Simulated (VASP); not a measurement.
# Nb (Fd-3m) in VASP: electric field gradients with PBE

Aim: the electric field gradients of Nb with PBE.

All numbers are computed with VASP 6.6.1; they aren't measurements. Logs are shortened: lines on timing, memory, paths and dates and some standing lists are left out, and cuts for length are marked.

## Step 1: The cell of the first run

The structure is cubic, space group Fd-3m (No. 227). The conventional cell has a = 5.793 Å, b = 5.793 Å, c = 5.793 Å, α = 90.00°, β = 90.00°, γ = 90.00°. Nb (site symmetry -43m) has 4 Nb at 2.51 Å within 3.3 Å.

## Step 2: Electric field gradients, PBE (volume scaled by 0.9405)

INCAR reads:

```
PREC = Accurate
ENCUT = 400
EDIFF = 1E-8
ISMEAR = -1
SIGMA = 0.08
LREAL = F
LASPH = T
NELM = 120
ALGO = Normal
ISIF = 2
LWAVE = F
LCHARG = F
GGA = PE
LEFG = T
NBANDS = 20
GGA_COMPAT = F
```

KPOINTS reads:

```
regular mesh
0
Gamma
  11 11 11
```

POSCAR reads:

```
Nb
1.0
    0.0000000000      2.8964242119      2.8964242119
    2.8964242119      0.0000000000      2.8964242119
    2.8964242119      2.8964242119      0.0000000000
Nb
2
Direct
    0.0000000000      0.0000000000      0.0000000000
    0.2500000000      0.2500000000      0.2500000000
```

Potentials or basis: VASP PAW PBE potentials, release 64 (Nb_sv).

Run with:

```
> cat potpaw_PBE.64/Nb_sv/POTCAR > POTCAR
> mpirun -np 1 vasp_std > vasp.out
```

OUTCAR:

```text
PREC = Accurate
   ENCUT = 400
   EDIFF = 1E-8
   ISMEAR = -1
   LREAL = F
   LASPH = T
   NELM = 120
   ISIF = 2
   GGA = PE

 ion  position               nearest neighbor table
   1  0.000  0.000  0.000-   2 2.51   2 2.51   2 2.51   2 2.51
   2  0.250  0.250  0.250-   1 2.51   1 2.51   1 2.51   1 2.51

  LATTYP: Found a face centered cubic cell.
 ALAT       =     5.7928484238

  Lattice vectors:

 A1 = (   0.0000000000,   2.8964242119,   2.8964242119)
 A2 = (   2.8964242119,   0.0000000000,   2.8964242119)
 A3 = (   2.8964242119,   2.8964242119,   0.0000000000)

Analysis of symmetry for initial positions (statically):
=====================================================================
 Subroutine PRICEL returns:
 Original cell was already a primitive cell.

 Routine SETGRP: Setting up the symmetry group for a
 face centered cubic supercell.

 Subroutine GETGRP returns: Found 48 space group operations
 (whereof 24 operations were pure point group operations)
 out of a pool of 48 trial point group operations.

The static configuration has the point symmetry T_d .
 The point group associated with its full space group is O_h .

Analysis of symmetry for dynamics (positions and initial velocities):
=====================================================================
 Subroutine PRICEL returns:
 Original cell was already a primitive cell.

 Routine SETGRP: Setting up the symmetry group for a
 face centered cubic supercell.

 Subroutine GETGRP returns: Found 48 space group operations
 (whereof 24 operations were pure point group operations)
 out of a pool of 48 trial point group operations.

The dynamic configuration has the point symmetry T_d .
 The point group associated with its full space group is O_h .

 Subroutine INISYM returns: Found 48 space group operations
 (whereof 24 operations are pure point group operations),
 and found     1 'primitive' translations

----------------------------------------------------------------------------------------

                                     Primitive cell

  volume of cell :      48.5978

  direct lattice vectors                    reciprocal lattice vectors
     0.000000000  2.896424212  2.896424212    -0.172626647  0.172626647  0.172626647
     2.896424212  0.000000000  2.896424212     0.172626647 -0.172626647  0.172626647
     2.896424212  2.896424212  0.000000000     0.172626647  0.172626647 -0.172626647

  length of vectors
     4.096162403  4.096162403  4.096162403     0.298998123  0.298998123  0.298998123

  position of ions in fractional coordinates (direct lattice)
     0.000000000  0.000000000  0.000000000
     0.250000000  0.250000000  0.250000000

  ion indices of the primitive-cell ions
   primitive index   ion index
                 1           1
                 2           2

----------------------------------------------------------------------------------------

 KPOINTS: regular mesh

Automatic generation of k-mesh.
 Grid dimensions read from file:
 generate k-points for:   11   11   11

 Generating k-lattice:

  Cartesian coordinates                     Fractional coordinates (reciprocal lattice)
    -0.015693332  0.015693332  0.015693332     0.090909091  0.000000000  0.000000000
     0.015693332 -0.015693332  0.015693332     0.000000000  0.090909091  0.000000000
     0.015693332  0.015693332 -0.015693332     0.000000000  0.000000000  0.090909091

  Length of vectors
     0.027181648  0.027181648  0.027181648

  Shift w.r.t. Gamma in fractional coordinates (k-lattice)
     0.000000000  0.000000000  0.000000000

 Subroutine IBZKPT returns following result:
 ===========================================

 Found     56 irreducible k-points:

 Following reciprocal coordinates:
            Coordinates               Weight
  0.000000  0.000000  0.000000      1.000000
  0.090909  0.000000  0.000000      8.000000
  0.181818  0.000000  0.000000      8.000000
  0.272727  0.000000  0.000000      8.000000
  0.363636  0.000000  0.000000      8.000000
  0.454545  0.000000  0.000000      8.000000
[... 16 lines left out ...]
 -0.272727  0.181818  0.000000     24.000000
 -0.181818  0.181818  0.000000     12.000000
 [... further k-points ...]
   k-points           NKPTS =     56   k-points in BZ     NKDIM =     56   number of bands    NBANDS=     20
   number of dos      NEDOS =    301   number of ions     NIONS =      2
   total plane-waves  NPLWV =  21952
   dimension x,y,z NGX =    28 NGY =   28 NGZ =   28
   dimension x,y,z NGXF=    56 NGYF=   56 NGZF=   56
   ions per type =               2
   NGX,Y,Z   is equivalent  to a cutoff of  11.36, 11.36, 11.36 a.u.
   NGXF,Y,Z  is equivalent  to a cutoff of  22.73, 22.73, 22.73 a.u.
 SYSTEM =  unknown system
   PREC   = accura    normal or accurate (medium, high low for compatibility)
   ISTART =      0    job   : 0-new  1-cont  2-samecut
   ICHARG =      2    charge: 1-file 2-atom 10-const
   ISPIN  =      1    spin polarized calculation?
   LNONCOLLINEAR =      F non collinear calculations
   LSORBIT =      F    spin-orbit coupling
   LASPH  =      T    aspherical Exc in radial PAW
   ENCUT  =  400.0 eV  29.40 Ry    5.42 a.u.   6.68  6.68  6.68*2*pi/ulx,y,z
   NELM   =    120;   NELMIN=  2; NELMDL= -5     # of ELM steps
   EDIFF  = 0.1E-07   stopping-criterion for ELM
   LREAL  =      F    real-space projection
   EDIFFG = 0.1E-06   stopping-criterion for IOM
   NSW    =      0    number of steps for IOM
   IBRION =     -1    ionic relax: 0-MD 1-quasi-New 2-CG
   NFREE  =      0    steps in history (QN), initial steepest desc. (CG)
   ISIF   =      2    stress and relaxation
   ISYM   =      2    0-nonsym 1-usesym 2-fastsym
   POTIM  = 0.5000    time-step for ionic-motion
   TEBEG  =    0.0;   TEEND  =   0.0 temperature during run
   PSTRESS=    0.0 pullay stress
   NELECT =      26.0000    total number of electrons
   NUPDOWN=      -1.0000    fix difference up-down
   EMIN   =  10.00;   EMAX   =-10.00  energy-range for DOS
   EFERMI =   0.00;   METHOD = LEGACY
   ISMEAR =    -1;   SIGMA  =   0.08  broadening in eV -4-tet -1-fermi 0-gaus
   EFERMI_NEDOS =   21; number of points for ismear=-14 and -15
   IALGO  =     38    algorithm
   IMIX   =      4    mixing-type and parameters
     AMIX     =   0.40;   BMIX     =  1.00
     AMIX_MAG =   1.60;   BMIX_MAG =  1.00
  volume/ion in A,a.u.               =      24.30       163.98
  Fermi-wavevector in a.u.,A,eV,Ry     =   1.329007  2.511458 24.031404  1.766258
  Thomas-Fermi vector in A             =   2.458201
   LORBIT       =      0    0 simple, 1 ext, 2 COOP (PROOUT), +10 PAW based schemes
   GGA     = PE    functional components
   LHFCALC =     F    Hartree Fock is set to
   AEXX    =    0.0000 exact exchange contribution
   IVDW    =     0    specifies the selected vdW correction
   LEPSILON=     F    determine dielectric tensor
   LRPA    =     F    only Hartree local field effects (RPA)
 non-spin polarized calculation
  energy-cutoff  :      400.00
  volume of cell :       48.60
 maximum number of plane-waves:       903
   NGX = 13   NGY = 13   NGZ = 13

 number of electron      25.9999998 magnetization

 Free energy of the ion-electron system (eV)
  ---------------------------------------------------
  ext. energy  EPLUGINS =         0.00000000
  ---------------------------------------------------
  free energy    TOTEN  =       -15.32663475 eV

  energy without entropy =      -15.25973806  energy(sigma->0) =      -15.29318640

 E-fermi :   7.3574     XC(G=0): -10.5983

 val. band max:        7.3487715729   @ k =  -0.4545   0.1818   0.0909
 cond. band min:       7.3736486492   @ k =   0.3636   0.2727   0.0909
 fundamental gap:      0.0248770763
 Fermi energy:         7.3573631005

 k-point     1 :       0.0000    0.0000    0.0000
  band No.  band energies     occupation
      1     -47.1828      2.00000
      2     -46.3490      2.00000
      3     -23.6253      2.00000
      4     -23.6253      2.00000
      5     -23.6253      2.00000
      6     -22.3346      2.00000
[... 12 lines left out ...]
     19      12.9138      0.00000
     20      18.0572      0.00000

 k-point     2 :       0.0909    0.0000    0.0000
  band No.  band energies     occupation
      1     -47.1707      2.00000
      2     -46.3622      2.00000
      3     -23.6393      2.00000
      4     -23.6393      2.00000
      5     -23.6255      2.00000
      6     -22.3341      2.00000
[... 12 lines left out ...]
     19      12.8864      0.00000
     20      17.5133      0.00000

 k-point     3 :       0.1818    0.0000    0.0000
  band No.  band energies     occupation
      1     -47.1362      2.00000
      2     -46.3997      2.00000
      3     -23.6752      2.00000
      4     -23.6752      2.00000
      5     -23.6261      2.00000
      6     -22.3319      2.00000
[... 12 lines left out ...]
     19      12.7960      0.00000
     20      17.0700      0.00000

 k-point     4 :       0.2727    0.0000    0.0000
  band No.  band energies     occupation
      1     -47.0848      2.00000
      2     -46.4548      2.00000
      3     -23.7191      2.00000
      4     -23.7191      2.00000
      5     -23.6282      2.00000
      6     -22.3267      2.00000
[... 12 lines left out ...]
     19      12.6182      0.00000
     20      16.0394      0.00000

 k-point     5 :       0.3636    0.0000    0.0000
  band No.  band energies     occupation
      1     -47.0281      2.00000
      2     -46.5151      2.00000
      3     -23.7570      2.00000
      4     -23.7570      2.00000
      5     -23.6319      2.00000
      6     -22.3203      2.00000
[... 12 lines left out ...]
     19      12.3376      0.00000
     20      14.1269      0.00000
[... 353 lines left out ...]
      6     -22.5362      2.00000
[... 12 lines left out ...]
     19      12.2063      0.00000
     20      12.6981      0.00000

 k-point    22 :      -0.3636    0.1818    0.0000
  band No.  band energies     occupation
      1     -46.9572      2.00000
      2     -46.5893      2.00000
      3     -23.9128      2.00000
      4     -23.8004      2.00000
      5     -23.4327      2.00000
      6     -22.5120      2.00000
[... 12 lines left out ...]
     19      12.7622      0.00000
     20      13.2528      0.00000

 k-point    23 :      -0.2727    0.1818    0.0000
  band No.  band energies     occupation
      1     -47.0089      2.00000
      2     -46.5353      2.00000
      3     -23.8807      2.00000
      4     -23.7604      2.00000
      5     -23.4774      2.00000
      6     -22.4698      2.00000
[... 12 lines left out ...]
     19      13.0713      0.00000
     20      14.7624      0.00000

 k-point    24 :      -0.1818    0.1818    0.0000
  band No.  band energies     occupation
      1     -47.0653      2.00000
      2     -46.4757      2.00000
      3     -23.8208      2.00000
      4     -23.7167      2.00000
      5     -23.5335      2.00000
      6     -22.4183      2.00000
[... 12 lines left out ...]
     19      13.1464      0.00000
     20      16.5936      0.00000

 [... further k-points ...]
[... 5 lines left out ...]
  --------------------------------------------------------------------------------------
  -------------------------------------------------------------------------------------
  Total        1.2187993      1.2187993      1.2187993      0.0000000      0.0000000      0.0000000
  in kB       40.1815132     40.1815132     40.1815132      0.0000000      0.0000000      0.0000000
  external PRESSURE =      40.1815132 kB  Pullay stress =       0.0000000 kB

 VOLUME and BASIS-vectors are now :
 -----------------------------------------------------------------------------
  energy-cutoff  :      400.00
  volume of cell :       48.60
      direct lattice vectors                 reciprocal lattice vectors
     0.000000000  2.896424212  2.896424212    -0.172626647  0.172626647  0.172626647
     2.896424212  0.000000000  2.896424212     0.172626647 -0.172626647  0.172626647
     2.896424212  2.896424212  0.000000000     0.172626647  0.172626647 -0.172626647

 POSITION                                       TOTAL-FORCE (eV/Angst)
 -----------------------------------------------------------------------------------
      0.00000      0.00000      0.00000         0.000000      0.000000      0.000000
      1.44821      1.44821      1.44821        -0.000000     -0.000000     -0.000000
 -----------------------------------------------------------------------------------
    total drift:                                0.000000      0.000000      0.000000

  FREE ENERGIE OF THE ION-ELECTRON SYSTEM (eV)
  ---------------------------------------------------
  free  energy   TOTEN  =       -15.3266347504 eV

  energy  without entropy=      -15.2597380579  energy(sigma->0) =      -15.29318640

 Electric field gradients (V/A^2)
---------------------------------------------------------------------
 ion       V_xx      V_yy      V_zz      V_xy      V_xz      V_yz
---------------------------------------------------------------------
   1       0.000     0.000    -0.000     0.000     0.000     0.000
   2       0.000     0.000    -0.000     0.000     0.000     0.000
---------------------------------------------------------------------

 Electric field gradients after diagonalization (V/A^2)
 (convention: |V_zz| > |V_xx| > |V_yy|)
----------------------------------------------------------------------
 ion       V_xx      V_yy      V_zz     asymmetry (V_yy - V_xx)/ V_zz
----------------------------------------------------------------------
   1      -0.000    -0.000     0.001       0.000
   2      -0.000    -0.000     0.001       0.000
----------------------------------------------------------------------

           NMR quadrupolar parameters

 Cq : quadrupolar parameter    Cq=e*Q*V_zz/h
 eta: asymmetry parameters     (V_yy - V_xx)/ V_zz
 Q  : nuclear electric quadrupole moment in mb (millibarn)
----------------------------------------------------------------------
 ion       Cq(MHz)       eta       Q (mb)
----------------------------------------------------------------------
   1       0.000       0.000       1.000
   2       0.000       0.000       1.000
----------------------------------------------------------------------
```

It took 52 s on 1 thread of Intel Xeon Platinum 8375C at 2.90GHz (Ice Lake), shared host; peak memory 0.16 GiB.

What came out:

* Free energy: -15.3266 eV
* Pressure: 4.0 GPa
* Band gap on the k mesh: zero (band 13 reaches 7.88 eV, above the bottom of band 14 at 6.57 eV)

Levels at points of the mesh, in eV from the Fermi level:
| k point | band 11 | band 12 | band 13 | band 14 | band 15 | band 16 |
| --- | --- | --- | --- | --- | --- | --- |
| (0.00, 0.00, 0.00) | -1.63 | -0.58 | -0.58 | -0.58 | 2.01 | 2.01 |

Caveat: without QUAD_EFG the Cq values of the log hold for a quadrupole moment of 1 mb, not for the nuclei.
